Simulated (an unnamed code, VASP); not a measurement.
# Two plane-wave programs on Zn2CdS3

```
Zn Cd S
1.0
    -1.97218    1.97218    8.47790
     1.97218   -1.97218    8.47790
     1.97218    1.97218   -8.47790
Zn Cd S
2 1 3
Direct
  0.42202 0.92202 0.50000
  0.07798 0.57798 0.50000
  0.75000 0.25000 0.50000
  0.65538 0.65538 0.00000
  0.34462 0.34462 0.00000
  0.00000 0.00000 0.00000
```

Alike in both runs: functional PBE; k mesh 6 × 6 × 6; occupations gaussian, width 0.1 eV; no spin polarisation.

The unnamed code relaxed the structure, and its values are those at the end. VASP's run is a single point on that final structure, the one shown.

```csv
,VASP,unnamed code
version,VASP 6.6.1,unnamed code
potentials or method,"VASP PAW PBE potentials, release 64 (Zn, Cd, S)","scalar-relativistic, plane waves, PAW"
plane-wave cutoff (eV),520,420
valence electrons in the cell,54,62
```

|  | VASP | unnamed code | unnamed code less VASP |
| --- | --- | --- | --- |
| gap on the k mesh at the Fermi level (eV) | 1.54 | 1.54 | -0.005 |
| least direct gap on the mesh (eV) | 1.54 | 1.54 | -0.005 |
| pressure (GPa) | 0.2 | 0.0 | -0.21 |
| rms of the force components (eV/Å) | 0.008 | 0.001 | -0.0064 |

VASP's potentials hold 54 valence electrons a cell and the unnamed code's 62, so a difference there can come from the potentials and not from the codes.

How long it took:

- unnamed code: 80 s of wall time on 1 thread of an Arm Neoverse V2, started by `dft run input.yaml --threads 1 --pin off --max-ram 2560MiB --backend cpu --events-out ev --progress --plain --runs-dir out`.

Each run was timed once on a host shared with other jobs, which can slow it. The unnamed code's time covers its whole relaxation, of 5 steps. The unnamed code was a development build. These times show the scale of the cost.
